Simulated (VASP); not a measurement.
# Cr (P6/mmm) in VASP: notebook

The runs below take Cr through single point, with r2SCAN.

All numbers are computed with VASP 6.6.1; they aren't measurements. Logs are shortened: lines on timing, memory, paths and dates and some standing lists are left out, and cuts for length are marked.

**1. The cell of the first run**

Symmetry: P6/mmm, No. 191, hexagonal system. The conventional cell has a = 4.206 Å, b = 4.206 Å, c = 2.269 Å, α = 90.00°, β = 90.00°, γ = 120.00°. Within 3.0 Å of Cr (site symmetry 6/mmm) lie 14 Cr at 2.27 to 2.68 Å. Cr (site symmetry -6m2) has 11 Cr at 2.27 to 2.68 Å within 3.0 Å.

This isn't the form of Cr at room conditions, which is bcc.

**2. Single point, r2SCAN (11.59 Å³/atom)**

File POSCAR:

```
Cr
1.0
    4.2056408807      0.0000000000      0.0000000000
   -2.1028204403      3.6421918419      0.0000000000
    0.0000000000      0.0000000000      2.2692406738
Cr
3
Direct
    0.0000000000      1.0000000000      0.0000000000
    0.3333333333      0.6666666667      0.5000000000
    0.6666666667      0.3333333333      0.5000000000
```

File INCAR.step1:

```
ALGO = Normal
EDIFF = 1E-4
ENCUT = 520
GGA = PE
ISMEAR = -1
LASPH = True
LCHARG = False
LREAL = False
LWAVE = True
NBANDS = 25
NELM = 60
PREC = Accurate
SIGMA = 0.1
```

File INCAR.step2:

```
ALGO = Normal
EDIFF = 1E-7
ENCUT = 520
ISIF = 2
ISMEAR = -1
ISTART = 1
LASPH = True
LCHARG = True
LELF = True
LMIXTAU = True
LREAL = False
LVHAR = True
LWAVE = False
METAGGA = R2SCAN
NBANDS = 25
NELM = 60
PREC = Accurate
SIGMA = 0.1
```

File KPOINTS:

```
k-points
0
Gamma
  10 10 15
```

Potentials or basis: VASP PAW PBE potentials, release 64 (Cr_pv).

Run with:

```
$ cat potpaw_PBE.64/Cr_pv/POTCAR > POTCAR
$ cp INCAR.step1 INCAR
$ mpirun -np 1 vasp_std > vasp.out
$ cp INCAR.step2 INCAR
$ mpirun -np 1 vasp_std > vasp.out
```

OUTCAR:

```text
EDIFF = 1E-7
   ENCUT = 520
   ISIF = 2
   ISMEAR = -1
   ISTART = 1
   LASPH = True
   LREAL = False
   METAGGA = R2SCAN
   NELM = 60
   PREC = Accurate

 ion  position               nearest neighbor table
   1  0.000  0.000  0.000-   2 2.68   3 2.68   2 2.68   3 2.68   2 2.68   2 2.68   3 2.68   3 2.68
                             3 2.68   3 2.68   2 2.68   2 2.68
   2  0.333  0.667  0.500-   3 2.43   3 2.43   3 2.43   1 2.68   1 2.68   1 2.68   1 2.68   1 2.68
                             1 2.68
   3  0.667  0.333  0.500-   2 2.43   2 2.43   2 2.43   1 2.68   1 2.68   1 2.68   1 2.68   1 2.68
                             1 2.68

  LATTYP: Found a hexagonal cell.
 ALAT       =     4.2056408807
 C/A-ratio  =     0.5395707190

  Lattice vectors:

 A1 = (   4.2056408807,   0.0000000000,   0.0000000000)
 A2 = (  -2.1028204403,   3.6421918419,   0.0000000000)
 A3 = (   0.0000000000,   0.0000000000,   2.2692406738)

Analysis of symmetry for initial positions (statically):
=====================================================================
 Subroutine PRICEL returns:
 Original cell was already a primitive cell.

 Routine SETGRP: Setting up the symmetry group for a
 hexagonal supercell.

 Subroutine GETGRP returns: Found 24 space group operations
 (whereof 24 operations were pure point group operations)
 out of a pool of 24 trial point group operations.

The static configuration has the point symmetry D_6h.

Analysis of symmetry for dynamics (positions and initial velocities):
=====================================================================
 Subroutine PRICEL returns:
 Original cell was already a primitive cell.

 Routine SETGRP: Setting up the symmetry group for a
 hexagonal supercell.

 Subroutine GETGRP returns: Found 24 space group operations
 (whereof 24 operations were pure point group operations)
 out of a pool of 24 trial point group operations.

The dynamic configuration has the point symmetry D_6h.

 Subroutine INISYM returns: Found 24 space group operations
 (whereof 24 operations are pure point group operations),
 and found     1 'primitive' translations

----------------------------------------------------------------------------------------

                                     Primitive cell

  volume of cell :      34.7597

  direct lattice vectors                    reciprocal lattice vectors
     4.205640881  0.000000000  0.000000000     0.237775889  0.137279974  0.000000000
    -2.102820440  3.642191842  0.000000000     0.000000000  0.274559947  0.000000000
     0.000000000  0.000000000  2.269240674     0.000000000  0.000000000  0.440676043

  length of vectors
     4.205640881  4.205640881  2.269240674     0.274559947  0.274559947  0.440676043

  position of ions in fractional coordinates (direct lattice)
     0.000000000  0.000000000  0.000000000
     0.333333333  0.666666667  0.500000000
     0.666666667  0.333333333  0.500000000

  ion indices of the primitive-cell ions
   primitive index   ion index
                 1           1
                 2           2
                 3           3

----------------------------------------------------------------------------------------

 KPOINTS: k-points

Automatic generation of k-mesh.
 Grid dimensions read from file:
 generate k-points for:   10   10   15

 Generating k-lattice:

  Cartesian coordinates                     Fractional coordinates (reciprocal lattice)
     0.023777589  0.013727997  0.000000000     0.100000000  0.000000000  0.000000000
     0.000000000  0.027455995  0.000000000     0.000000000  0.100000000  0.000000000
     0.000000000  0.000000000  0.029378403     0.000000000  0.000000000  0.066666667

  Length of vectors
     0.027455995  0.027455995  0.029378403

  Shift w.r.t. Gamma in fractional coordinates (k-lattice)
     0.000000000  0.000000000  0.000000000

 Subroutine IBZKPT returns following result:
 ===========================================

 Found    112 irreducible k-points:

 Following reciprocal coordinates:
            Coordinates               Weight
  0.000000  0.000000  0.000000      1.000000
  0.100000  0.000000  0.000000      6.000000
  0.200000  0.000000  0.000000      6.000000
  0.300000  0.000000  0.000000      6.000000
  0.400000  0.000000  0.000000      6.000000
  0.500000  0.000000  0.000000      3.000000
[... 16 lines left out ...]
  0.300000  0.100000  0.066667     24.000000
  0.400000  0.100000  0.066667     24.000000
 [... further k-points ...]
   k-points           NKPTS =    112   k-points in BZ     NKDIM =    112   number of bands    NBANDS=     25
   number of dos      NEDOS =    301   number of ions     NIONS =      3
   total plane-waves  NPLWV =  18432
   dimension x,y,z NGX =    32 NGY =   32 NGZ =   18
   dimension x,y,z NGXF=    64 NGYF=   64 NGZF=   36
   ions per type =               3
   NGX,Y,Z   is equivalent  to a cutoff of  12.65, 12.65, 13.19 a.u.
   NGXF,Y,Z  is equivalent  to a cutoff of  25.30, 25.30, 26.37 a.u.
 SYSTEM =  unknown system
   PREC   = accura    normal or accurate (medium, high low for compatibility)
   ISTART =      1    job   : 0-new  1-cont  2-samecut
   ICHARG =      0    charge: 1-file 2-atom 10-const
   ISPIN  =      1    spin polarized calculation?
   LNONCOLLINEAR =      F non collinear calculations
   LSORBIT =      F    spin-orbit coupling
   LASPH  =      T    aspherical Exc in radial PAW
   ENCUT  =  520.0 eV  38.22 Ry    6.18 a.u.   7.82  7.82  4.22*2*pi/ulx,y,z
   NELM   =     60;   NELMIN=  2; NELMDL=  0     # of ELM steps
   EDIFF  = 0.1E-06   stopping-criterion for ELM
   LREAL  =      F    real-space projection
   EDIFFG = 0.1E-05   stopping-criterion for IOM
   NSW    =      0    number of steps for IOM
   IBRION =     -1    ionic relax: 0-MD 1-quasi-New 2-CG
   NFREE  =      0    steps in history (QN), initial steepest desc. (CG)
   ISIF   =      2    stress and relaxation
   ISYM   =      2    0-nonsym 1-usesym 2-fastsym
   POTIM  = 0.5000    time-step for ionic-motion
   TEBEG  =    0.0;   TEEND  =   0.0 temperature during run
   PSTRESS=    0.0 pullay stress
   NELECT =      36.0000    total number of electrons
   NUPDOWN=      -1.0000    fix difference up-down
   EMIN   =  10.00;   EMAX   =-10.00  energy-range for DOS
   EFERMI =   0.00;   METHOD = LEGACY
   ISMEAR =    -1;   SIGMA  =   0.10  broadening in eV -4-tet -1-fermi 0-gaus
   EFERMI_NEDOS =   21; number of points for ismear=-14 and -15
   IALGO  =     38    algorithm
   IMIX   =      4    mixing-type and parameters
     AMIX     =   0.40;   BMIX     =  1.00
     AMIX_MAG =   1.60;   BMIX_MAG =  1.00
  volume/ion in A,a.u.               =      11.59        78.19
  Fermi-wavevector in a.u.,A,eV,Ry     =   1.656344  3.130036 37.327239  2.743475
  Thomas-Fermi vector in A             =   2.744285
   LORBIT       =      0    0 simple, 1 ext, 2 COOP (PROOUT), +10 PAW based schemes
   METAGGA = R2SCAN    functional components
   LHFCALC =     F    Hartree Fock is set to
   AEXX    =    0.0000 exact exchange contribution
   IVDW    =     0    specifies the selected vdW correction
   LEPSILON=     F    determine dielectric tensor
   LRPA    =     F    only Hartree local field effects (RPA)
 non-spin polarized calculation
  energy-cutoff  :      520.00
  volume of cell :       34.76
 maximum number of plane-waves:       962
 NGX is ok and might be reduce to    32
   NGX = 15   NGY = 15   NGZ =  9

 number of electron      35.9999992 magnetization

 Free energy of the ion-electron system (eV)
  ---------------------------------------------------
  ext. energy  EPLUGINS =         0.00000000
  ---------------------------------------------------
  free energy    TOTEN  =       -43.31596095 eV

  energy without entropy =      -43.17048083  energy(sigma->0) =      -43.24322089

 E-fermi :  10.8491     XC(G=0): -14.9154

 val. band max:       10.8463526864   @ k =   0.2000   0.0000   0.0000
 cond. band min:      10.8512502457   @ k =   0.2000   0.0000   0.4667
 fundamental gap:      0.0048975593
 Fermi energy:        10.8491090716

 k-point     1 :       0.0000    0.0000    0.0000
  band No.  band energies     occupation
      1     -33.9884      2.00000
      2     -33.9884      2.00000
      3     -33.9383      2.00000
      4     -33.9383      2.00000
      5     -33.3652      2.00000
      6     -33.3652      2.00000
[... 17 lines left out ...]
     24      13.7827      0.00000
     25      13.7828      0.00000

 k-point     2 :       0.1000    0.0000    0.0000
  band No.  band energies     occupation
      1     -34.0484      2.00000
      2     -34.0352      2.00000
      3     -33.8737      2.00000
      4     -33.8660      2.00000
      5     -33.3917      2.00000
      6     -33.3695      2.00000
[... 17 lines left out ...]
     24      13.7067      0.00000
     25      13.7695      0.00000

 k-point     3 :       0.2000    0.0000    0.0000
  band No.  band energies     occupation
      1     -34.1174      2.00000
      2     -34.0618      2.00000
      3     -33.7912      2.00000
      4     -33.7694      2.00000
      5     -33.4640      2.00000
      6     -33.3820      2.00000
[... 17 lines left out ...]
     24      13.4970      0.00000
     25      13.7293      0.00000

 k-point     4 :       0.3000    0.0000    0.0000
  band No.  band energies     occupation
      1     -34.1716      2.00000
      2     -34.0427      2.00000
      3     -33.7166      2.00000
      4     -33.7054      2.00000
      5     -33.5502      2.00000
      6     -33.4013      2.00000
[... 17 lines left out ...]
     24      13.2214      0.00000
     25      13.6608      0.00000
[... 477 lines left out ...]
 k-point    22 :       0.2000    0.1000    0.0667
  band No.  band energies     occupation
      1     -34.1239      2.00000
      2     -34.0670      2.00000
      3     -33.7368      2.00000
      4     -33.7111      2.00000
      5     -33.5231      2.00000
      6     -33.3877      2.00000
[... 17 lines left out ...]
     24      13.1528      0.00000
     25      13.5538      0.00000

 k-point    23 :       0.3000    0.1000    0.0667
  band No.  band energies     occupation
      1     -34.1628      2.00000
      2     -34.0248      2.00000
      3     -33.7335      2.00000
      4     -33.6563      2.00000
      5     -33.5696      2.00000
      6     -33.4047      2.00000
[... 17 lines left out ...]
     24      13.1999      0.00000
     25      13.4479      0.00000

 k-point    24 :       0.4000    0.1000    0.0667
  band No.  band energies     occupation
      1     -34.1837      2.00000
      2     -33.9420      2.00000
      3     -33.8328      2.00000
      4     -33.6241      2.00000
      5     -33.5519      2.00000
      6     -33.4183      2.00000
[... 17 lines left out ...]
     24      13.3108      0.00000
     25      13.3831      0.00000

 [... further k-points ...]
[... 5 lines left out ...]
  --------------------------------------------------------------------------------------
  -------------------------------------------------------------------------------------
  Total        0.1070827      0.1070827      0.4182101      0.0000000      0.0000000      0.0000000
  in kB        4.9357611      4.9357611     19.2765583      0.0000000      0.0000000      0.0000000
  external PRESSURE =       9.7160268 kB  Pullay stress =       0.0000000 kB

 VOLUME and BASIS-vectors are now :
 -----------------------------------------------------------------------------
  energy-cutoff  :      520.00
  volume of cell :       34.76
      direct lattice vectors                 reciprocal lattice vectors
     4.205640881  0.000000000  0.000000000     0.237775889  0.137279974  0.000000000
    -2.102820440  3.642191842  0.000000000     0.000000000  0.274559947  0.000000000
     0.000000000  0.000000000  2.269240674     0.000000000  0.000000000  0.440676043

 POSITION                                       TOTAL-FORCE (eV/Angst)
 -----------------------------------------------------------------------------------
      0.00000      0.00000      0.00000         0.000000      0.000000      0.000000
     -0.00000      2.42813      1.13462         0.000000      0.000000      0.000000
      2.10282      1.21406      1.13462        -0.000000      0.000000     -0.000000
 -----------------------------------------------------------------------------------
    total drift:                               -0.000000      0.000000      0.000000

  FREE ENERGIE OF THE ION-ELECTRON SYSTEM (eV)
  ---------------------------------------------------
  free  energy   TOTEN  =       -43.3159609509 eV

  energy  without entropy=      -43.1704808334  energy(sigma->0) =      -43.24322089
```

It took 2.5 min on 1 thread of Intel Xeon 6975P-C (Granite Rapids), shared host; peak memory 0.21 GiB.

Results:

* Free energy: -43.3160 eV
* Pressure: 1.0 GPa
* Band gap on the k mesh: zero (bands 18 and 19 overlap by 0.59 eV)

Stress tensor (GPa, compression positive):
```
0.49 0.00 0.00
0.00 0.49 0.00
0.00 0.00 1.93
```

Levels at points of the mesh, in eV from the Fermi level:
```tsv
k point	band 15	band 16	band 17	band 18	band 19	band 20	band 21	band 22
(0.00, 0.00, 0.00)	-2.33	-2.33	-2.08	-0.34	-0.34	1.54	1.54	1.60
(0.50, 0.00, 0.00)	-2.16	-2.05	-1.77	0.20	0.95	1.43	1.68	1.75
```

Caveat: the PAW data sets were made with another functional, which shifts forces and pressure a little; the run has no spin polarisation. Spin polarisation is off, so any magnetic state and its effect on volume and gap are missing.

(Continued in part 2 of 3.)
